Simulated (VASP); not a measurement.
Input of a VASP 6.6.1 run:

Contents of POSCAR:

```
ZrO2
1.0
    0.0000000000      2.6210549933      2.5196149172
    2.6210549933      0.0000000000      2.5196149172
    2.6210549933      2.6210549933      0.0000000000
Zr O
1 2
Direct
    0.0000000000      0.0000000000      0.0000000000
    0.2500000000      0.2500000000      0.2500000000
    0.7500000000      0.7500000000      0.7500000000
```

The input INCAR.step1:

```
ALGO = Normal ; EDIFF = 1E-4
ENCUT = 520 ; GGA = PE
GGA_COMPAT = False ; ISMEAR = 0
LASPH = True ; LCHARG = False
LMAXMIX = 4 ; LREAL = False
LSORBIT = True ; LWAVE = True
MAGMOM = 0 0 0 0 0 0 0 0 0 ; NBANDS = 37
NELM = 150 ; PREC = Accurate
SIGMA = 0.01
```

File INCAR.step2:

```
ALGO = Normal ; EDIFF = 1E-6
ENCUT = 520 ; GGA_COMPAT = False
ISIF = 2 ; ISMEAR = 0
ISTART = 1 ; LASPH = True
LCHARG = False ; LMAXMIX = 4
LMIXTAU = True ; LORBIT = 11
LORBMOM = True ; LREAL = False
LSORBIT = True ; LWAVE = False
MAGMOM = 0 0 0 0 0 0 0 0 0 ; METAGGA = R2SCAN
NBANDS = 37 ; NELM = 150
PREC = Accurate ; SIGMA = 0.01
```

Contents of KPOINTS:

```
k-points
0
Gamma
  8 8 8
```

Potentials or basis: VASP PAW PBE potentials, release 64 (Zr_sv, O).

Run with:

```console
$ cat potpaw_PBE.64/Zr_sv/POTCAR potpaw_PBE.64/O/POTCAR > POTCAR
$ cp INCAR.step1 INCAR
$ mpirun -np 1 vasp_ncl > vasp.out
$ cp INCAR.step2 INCAR
$ mpirun -np 1 vasp_ncl > vasp.out
```

Q: What does it give for the pressure?

A: -11.1 GPa.

Q: What does it give for the net moment?

A: 0.00 μB per cell.

Stress tensor (GPa, compression positive):
```
-16.75   0.00   0.00
  0.00 -16.75   0.00
  0.00   0.00   0.22
```

Caveat: the cell differs from its parent crystal (epitaxial xy strain +3.0%); the PAW data sets were made with another functional, which shifts forces and pressure a little.

Cost: the r2SCAN single point with spin-orbit coupling behind this (3 atoms in its input) took 7.1 min on one MPI rank of Intel Xeon 6975P-C (Granite Rapids). The host was shared, so the time is rough.
